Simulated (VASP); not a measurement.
# GdO (P-6m2) in VASP: notebook

Runs on GdO. Level: PBE. Tasks: single point, relaxation of cell and atoms.

All numbers are computed with VASP 6.6.1; they aren't measurements. Logs are shortened: lines on timing, memory, paths and dates and some standing lists are left out, and cuts for length are marked.

## (1) The cell of the first run

It takes space group P-6m2 (No. 187, hexagonal). The conventional cell has a = 3.275 Å, b = 3.275 Å, c = 3.188 Å, α = 90.00°, β = 90.00°, γ = 120.00°. Within 3.3 Å of Gd (site symmetry -6m2) lie 6 O at 2.47 Å and 8 Gd at 3.19 to 3.28 Å. Within 3.3 Å of O (site symmetry -6m2) lie 6 Gd at 2.47 Å and 8 O at 3.19 to 3.28 Å.

## (2) Single point, PBE, collinear spin, ferromagnetic start

Contents of INCAR:

```
PREC     = Accurate       # precision mode
ENCUT    = 520            # plane-wave cutoff, eV
EDIFF    = 1E-7           # SCF threshold, eV
ISMEAR   = 0              # smearing method
SIGMA    = 0.1            # smearing width, eV
LREAL    = F              # projectors in reciprocal space
LASPH    = T              # aspherical terms in the spheres
NELM     = 150            # most SCF steps
ALGO     = Normal         # electronic algorithm
ISIF     = 2              # what is computed and relaxed
LWAVE    = F              # write WAVECAR
LCHARG   = F              # write CHGCAR
ISPIN    = 2              # spin polarisation
MAGMOM   = 7 0            # initial moments
LORBIT   = 11             # projections on sites
LMAXMIX  = 6              # l up to which the mixer works
GGA      = PE             # functional
NBANDS   = 23             # bands
```

Contents of KPOINTS:

```
Automatic mesh
0
Gamma
  6 6 6
```

Contents of POSCAR:

```
GdO
1.0
    3.2750311500      0.0000000000      0.0000000000
   -1.6375155800      2.8362601800      0.0000000000
    0.0000000000      0.0000000000      3.1883900600
Gd O
1 1
Direct
    0.6666666700      0.3333333300      0.5000000000
    0.0000000000      0.0000000000      0.0000000000
```

Potentials or basis: VASP PAW PBE potentials, release 64 (Gd, O).

Command:

```bash
$ cat potpaw_PBE.64/Gd/POTCAR potpaw_PBE.64/O/POTCAR > POTCAR
$ mpirun -np 1 vasp_std > vasp.out
```

OUTCAR:

```text
PREC = Accurate
   ENCUT = 520
   EDIFF = 1E-7
   ISMEAR = 0
   LREAL = F
   LASPH = T
   NELM = 150
   ISIF = 2
   ISPIN = 2
   LORBIT = 11
   GGA = PE

 ion  position               nearest neighbor table
   1  0.667  0.333  0.500-   2 2.47   2 2.47   2 2.47   2 2.47   2 2.47   2 2.47
   2  0.000  0.000  0.000-   1 2.47   1 2.47   1 2.47   1 2.47   1 2.47   1 2.47

  LATTYP: Found a hexagonal cell.
 ALAT       =     3.2750311500
 C/A-ratio  =     0.9735449570

  Lattice vectors:

 A1 = (   3.2750311500,   0.0000000000,   0.0000000000)
 A2 = (  -1.6375155800,   2.8362601800,   0.0000000000)
 A3 = (   0.0000000000,   0.0000000000,   3.1883900600)

Analysis of symmetry for initial positions (statically):
=====================================================================
 Subroutine PRICEL returns:
 Original cell was already a primitive cell.

 Routine SETGRP: Setting up the symmetry group for a
 hexagonal supercell.

 Subroutine GETGRP returns: Found 12 space group operations
 (whereof 12 operations were pure point group operations)
 out of a pool of 24 trial point group operations.

The static configuration has the point symmetry D_3h.

Analysis of symmetry for dynamics (positions and initial velocities):
=====================================================================
 Subroutine PRICEL returns:
 Original cell was already a primitive cell.

 Routine SETGRP: Setting up the symmetry group for a
 hexagonal supercell.

 Subroutine GETGRP returns: Found 12 space group operations
 (whereof 12 operations were pure point group operations)
 out of a pool of 24 trial point group operations.

The dynamic configuration has the point symmetry D_3h.

Analysis of structural, dynamic, and magnetic symmetry:
=====================================================================
 Subroutine PRICEL returns:
 Original cell was already a primitive cell.

 Routine SETGRP: Setting up the symmetry group for a
 hexagonal supercell.

 Subroutine GETGRP returns: Found 12 space group operations
 (whereof 12 operations were pure point group operations)
 out of a pool of 24 trial point group operations.

The overall configuration has the point symmetry D_3h.

 Subroutine INISYM returns: Found 12 space group operations
 (whereof 12 operations are pure point group operations),
 and found     1 'primitive' translations

----------------------------------------------------------------------------------------

                                     Primitive cell

  volume of cell :      29.6164

  direct lattice vectors                    reciprocal lattice vectors
     3.275031150  0.000000000  0.000000000     0.305340607  0.176288482  0.000000000
    -1.637515580  2.836260180  0.000000000     0.000000000  0.352576963  0.000000000
     0.000000000  0.000000000  3.188390060     0.000000000  0.000000000  0.313637912

  length of vectors
     3.275031150  3.275031158  3.188390060     0.352576964  0.352576963  0.313637912

  position of ions in fractional coordinates (direct lattice)
     0.666666670  0.333333330  0.500000000
     0.000000000  0.000000000  0.000000000

  ion indices of the primitive-cell ions
   primitive index   ion index
                 1           1
                 2           2

----------------------------------------------------------------------------------------

 KPOINTS: Automatic mesh

Automatic generation of k-mesh.
 Grid dimensions read from file:
 generate k-points for:    6    6    6

 Generating k-lattice:

  Cartesian coordinates                     Fractional coordinates (reciprocal lattice)
     0.050890101  0.029381414  0.000000000     0.166666667  0.000000000  0.000000000
     0.000000000  0.058762827  0.000000000     0.000000000  0.166666667  0.000000000
     0.000000000  0.000000000  0.052272985     0.000000000  0.000000000  0.166666667

  Length of vectors
     0.058762827  0.058762827  0.052272985

  Shift w.r.t. Gamma in fractional coordinates (k-lattice)
     0.000000000  0.000000000  0.000000000

 Subroutine IBZKPT returns following result:
 ===========================================

 Found     28 irreducible k-points:

 Following reciprocal coordinates:
            Coordinates               Weight
  0.000000  0.000000  0.000000      1.000000
  0.166667  0.000000  0.000000      6.000000
  0.333333 -0.000000  0.000000      6.000000
  0.500000  0.000000  0.000000      3.000000
  0.166667  0.166667  0.000000      6.000000
  0.333333  0.166667  0.000000     12.000000
[... 16 lines left out ...]
  0.166667  0.000000  0.500000      6.000000
  0.333333 -0.000000  0.500000      6.000000
 [... further k-points ...]
   k-points           NKPTS =     28   k-points in BZ     NKDIM =     28   number of bands    NBANDS=     23
   number of dos      NEDOS =    301   number of ions     NIONS =      2
   total plane-waves  NPLWV =  13824
   dimension x,y,z NGX =    24 NGY =   24 NGZ =   24
   dimension x,y,z NGXF=    48 NGYF=   48 NGZF=   48
   ions per type =               1   1
   NGX,Y,Z   is equivalent  to a cutoff of  12.18, 12.18, 12.51 a.u.
   NGXF,Y,Z  is equivalent  to a cutoff of  24.37, 24.37, 25.03 a.u.
 SYSTEM =  unknown system
   PREC   = accura    normal or accurate (medium, high low for compatibility)
   ISTART =      0    job   : 0-new  1-cont  2-samecut
   ICHARG =      2    charge: 1-file 2-atom 10-const
   ISPIN  =      2    spin polarized calculation?
   LNONCOLLINEAR =      F non collinear calculations
   LSORBIT =      F    spin-orbit coupling
   LASPH  =      T    aspherical Exc in radial PAW
   ENCUT  =  520.0 eV  38.22 Ry    6.18 a.u.   6.09  6.09  5.93*2*pi/ulx,y,z
   NELM   =    150;   NELMIN=  2; NELMDL= -5     # of ELM steps
   EDIFF  = 0.1E-06   stopping-criterion for ELM
   LREAL  =      F    real-space projection
   EDIFFG = 0.1E-05   stopping-criterion for IOM
   NSW    =      0    number of steps for IOM
   IBRION =     -1    ionic relax: 0-MD 1-quasi-New 2-CG
   NFREE  =      0    steps in history (QN), initial steepest desc. (CG)
   ISIF   =      2    stress and relaxation
   ISYM   =      2    0-nonsym 1-usesym 2-fastsym
   POTIM  = 0.5000    time-step for ionic-motion
   TEBEG  =    0.0;   TEEND  =   0.0 temperature during run
   PSTRESS=    0.0 pullay stress
   NELECT =      24.0000    total number of electrons
   NUPDOWN=      -1.0000    fix difference up-down
   EMIN   =  10.00;   EMAX   =-10.00  energy-range for DOS
   EFERMI =   0.00;   METHOD = LEGACY
   ISMEAR =     0;   SIGMA  =   0.10  broadening in eV -4-tet -1-fermi 0-gaus
   EFERMI_NEDOS =   21; number of points for ismear=-14 and -15
   IALGO  =     38    algorithm
   IMIX   =      4    mixing-type and parameters
     AMIX     =   0.40;   BMIX     =  1.00
     AMIX_MAG =   1.60;   BMIX_MAG =  1.00
  volume/ion in A,a.u.               =      14.81        99.93
  Fermi-wavevector in a.u.,A,eV,Ry     =   1.526280  2.884251 31.695196  2.329531
  Thomas-Fermi vector in A             =   2.634335
   LORBIT       =     11    0 simple, 1 ext, 2 COOP (PROOUT), +10 PAW based schemes
   GGA     = PE    functional components
   LHFCALC =     F    Hartree Fock is set to
   AEXX    =    0.0000 exact exchange contribution
   IVDW    =     0    specifies the selected vdW correction
   LEPSILON=     F    determine dielectric tensor
   LRPA    =     F    only Hartree local field effects (RPA)
 spin polarized calculation
 Gauss-broadening in eV      SIGMA  =   0.10
  energy-cutoff  :      520.00
  volume of cell :       29.62
 maximum number of plane-waves:       816
   NGX = 13   NGY = 13   NGZ = 11

 number of electron      23.9999996 magnetization       7.5247110

 Free energy of the ion-electron system (eV)
  ---------------------------------------------------
  ext. energy  EPLUGINS =         0.00000000
  ---------------------------------------------------
  free energy    TOTEN  =       -21.70396909 eV

  energy without entropy =      -21.69488210  energy(sigma->0) =      -21.69942559

 E-fermi :   5.8753     XC(G=0): -11.7259

 val. band max:        5.8604202795   @ k =   0.0000   0.0000   0.3333
 cond. band min:       5.8836751977   @ k =   0.0000   0.0000   0.0000
 fundamental gap:      0.0232549181
 Fermi energy:         5.8753333887

 spin component 1

 k-point     1 :       0.0000    0.0000    0.0000
  band No.  band energies     occupation
      1     -39.6353      1.00000
      2     -16.6233      1.00000
      3     -16.4860      1.00000
      4     -16.4860      1.00000
      5     -13.9024      1.00000
      6       0.6215      1.00000
[... 15 lines left out ...]
     22      17.1159      0.00000
     23      20.4816      0.00000
[... 575 lines left out ...]
      1     -39.4224      1.00000
      2     -17.8897      1.00000
      3     -17.3922      1.00000
      4     -16.5854      1.00000
      5     -13.1059      1.00000
      6      -0.4236      1.00000
[... 15 lines left out ...]
     22      16.0113      0.00000
     23      18.8771      0.00000

 [... further k-points ...]

 spin component 2

 k-point     1 :       0.0000    0.0000    0.0000
  band No.  band energies     occupation
      1     -36.4385      1.00000
      2     -14.2774      1.00000
      3     -14.0606      1.00000
      4     -14.0606      1.00000
      5     -13.8446      1.00000
      6       1.1260      1.00000
[... 15 lines left out ...]
     22      18.3509      0.00000
     23      21.6756      0.00000
[... 575 lines left out ...]
      1     -36.1794      1.00000
      2     -16.0717      1.00000
      3     -15.0886      1.00000
      4     -14.1552      1.00000
      5     -12.7050      1.00000
      6       0.0335      1.00000
[... 15 lines left out ...]
     22      17.6099      0.00000
     23      20.0324      0.00000

 [... further k-points ...]
[... 5 lines left out ...]
  --------------------------------------------------------------------------------------
  -------------------------------------------------------------------------------------
  Total        1.0118342      1.0118342      0.4671532     -0.0000000     -0.0000000     -0.0000000
  in kB       54.7377546     54.7377549     25.2718468     -0.0000001     -0.0000000     -0.0000000
  external PRESSURE =      44.9157854 kB  Pullay stress =       0.0000000 kB

 VOLUME and BASIS-vectors are now :
 -----------------------------------------------------------------------------
  energy-cutoff  :      520.00
  volume of cell :       29.62
      direct lattice vectors                 reciprocal lattice vectors
     3.275031150  0.000000000  0.000000000     0.305340607  0.176288482  0.000000000
    -1.637515580  2.836260180  0.000000000     0.000000000  0.352576963  0.000000000
     0.000000000  0.000000000  3.188390060     0.000000000  0.000000000  0.313637912

 POSITION                                       TOTAL-FORCE (eV/Angst)
 -----------------------------------------------------------------------------------
      1.63752      0.94542      1.59420        -0.000000      0.000000      0.000000
      0.00000      0.00000      0.00000         0.000000     -0.000000      0.000000
 -----------------------------------------------------------------------------------
    total drift:                               -0.000036      0.000021     -0.000000

  FREE ENERGIE OF THE ION-ELECTRON SYSTEM (eV)
  ---------------------------------------------------
  free  energy   TOTEN  =       -21.7039690875 eV

  energy  without entropy=      -21.6948820981  energy(sigma->0) =      -21.69942559

 total charge

# of ion       s       p       d       f       tot
--------------------------------------------------
    1        2.030   5.615   0.648   7.040  15.332
    2        1.556   3.427   0.000   0.000   4.983
--------------------------------------------------
tot          3.586   9.042   0.648   7.040  20.316

 magnetization (x)

# of ion       s       p       d       f       tot
--------------------------------------------------
    1        0.006  -0.064   0.266   6.774   6.981
    2       -0.000  -0.019   0.000   0.000  -0.019
--------------------------------------------------
tot          0.005  -0.083   0.266   6.774   6.962
```

It took 2.3 min on 1 thread of AMD EPYC 7R13, shared host; peak memory 0.15 GiB.

Results:

* Free energy: -21.7040 eV
* Pressure: 4.5 GPa
* Net moment: 7.52 μB per cell
* Site moments: Gd +6.98; O -0.02 μB
* Valence electrons inside the program's atomic spheres: Gd 15.33; O 4.98

Caveat: the k points lie up to 0.37 Å⁻¹ apart; spin-orbit coupling is left out, which moves the levels of the heavy elements; a cell with one magnetic atom can't hold antiferromagnetic order, which such compounds often take; without U or exact exchange the f levels are misplaced, which can close gaps and shift moments and volumes.

## (3) Single point, PBE, collinear spin, ferromagnetic start

This run uses another cell than the first one, of 15.34 Å³/atom, 1.036 times its volume.

Contents of INCAR:

```
SYSTEM = GdO
ALGO = Normal
EDIFF = 1E-6
ENCUT = 520
GGA = PE
ISIF = 2
ISMEAR = 0
ISPIN = 2
LASPH = .TRUE.
LCHARG = .FALSE.
LMAXMIX = 6
LORBIT = 11
LREAL = .FALSE.
LWAVE = .FALSE.
MAGMOM = 7 0
NBANDS = 23
NELM = 150
PREC = Accurate
SIGMA = 0.1
```

Contents of KPOINTS:

```
k-points
0
G
  6 6 6
  0 0 0
```

Contents of POSCAR:

```
GdO
1.0
    3.3311102261      0.0000000029      0.0000000000
   -1.6655551156      2.8848260771      0.0000000000
    0.0000000000      0.0000000000      3.1920039077
Gd O
1 1
Direct
    0.6666666667      0.3333333333      0.5000000000
    0.0000000000      0.0000000000      0.0000000000
```

Potentials or basis: VASP PAW PBE potentials, release 64 (Gd, O).

Command:

```bash
$ cat potpaw_PBE.64/Gd/POTCAR potpaw_PBE.64/O/POTCAR > POTCAR
$ mpirun -np 1 vasp_std > vasp.out
```

It took 2.5 min on 1 thread of AMD EPYC 7R13, shared host; peak memory 0.16 GiB.

The run converged. Its results:

| Quantity | Value |
| --- | --- |
| Free energy | -21.7236 eV |
| Pressure | 0.6 GPa |
| Net moment | 7.56 μB per cell |
| Site moments | Gd +6.99; O -0.02 μB |
| Valence electrons inside the program's atomic spheres | Gd 15.30; O 4.97 |

Stress tensor (GPa, compression positive):
```
0.51 0.00 0.00
0.00 0.51 0.00
0.00 0.00 0.71
```

Levels at points of the mesh, in eV from the Fermi level:
Spin up:
```
           k point  band 12  band 13  band 14  band 15  band 16  band 17  band 18  band 19  band 20  band 21
(0.00, 0.00, 0.00)    -4.72    -4.46    -4.46    -3.60    -2.48    -0.27     2.93     2.93     5.59     5.59
(0.50, 0.00, 0.00)    -4.76    -4.75    -4.36    -3.75    -1.82     2.55     4.65     4.70     5.59     6.17
(0.00, 0.00, 0.50)    -4.77    -4.72    -3.90    -3.90     1.23     1.38     1.38     3.64     3.64     5.11
(0.50, 0.00, 0.50)    -4.76    -4.73    -4.70    -4.69     0.12     2.22     5.44     6.36     7.21     8.83
```
Spin down:
```tsv
k point	band 5	band 6	band 7	band 8	band 9	band 10	band 11	band 12
(0.00, 0.00, 0.00)	-19.60	-4.71	-4.71	-4.10	-0.91	-0.23	0.48	0.48
(0.50, 0.00, 0.00)	-18.07	-6.26	-5.04	-4.31	-0.44	0.32	0.37	0.56
(0.00, 0.00, 0.50)	-17.51	-6.70	-4.70	-4.70	0.09	0.27	0.65	0.65
(0.50, 0.00, 0.50)	-19.08	-5.65	-5.36	-5.35	0.33	0.44	0.45	0.48
```

Caveat: the k points lie up to 0.36 Å⁻¹ apart; spin-orbit coupling is left out, which moves the levels of the heavy elements; a cell with one magnetic atom can't hold antiferromagnetic order, which such compounds often take; without U or exact exchange the f levels are misplaced, which can close gaps and shift moments and volumes.

(Continued in part 2 of 2.)
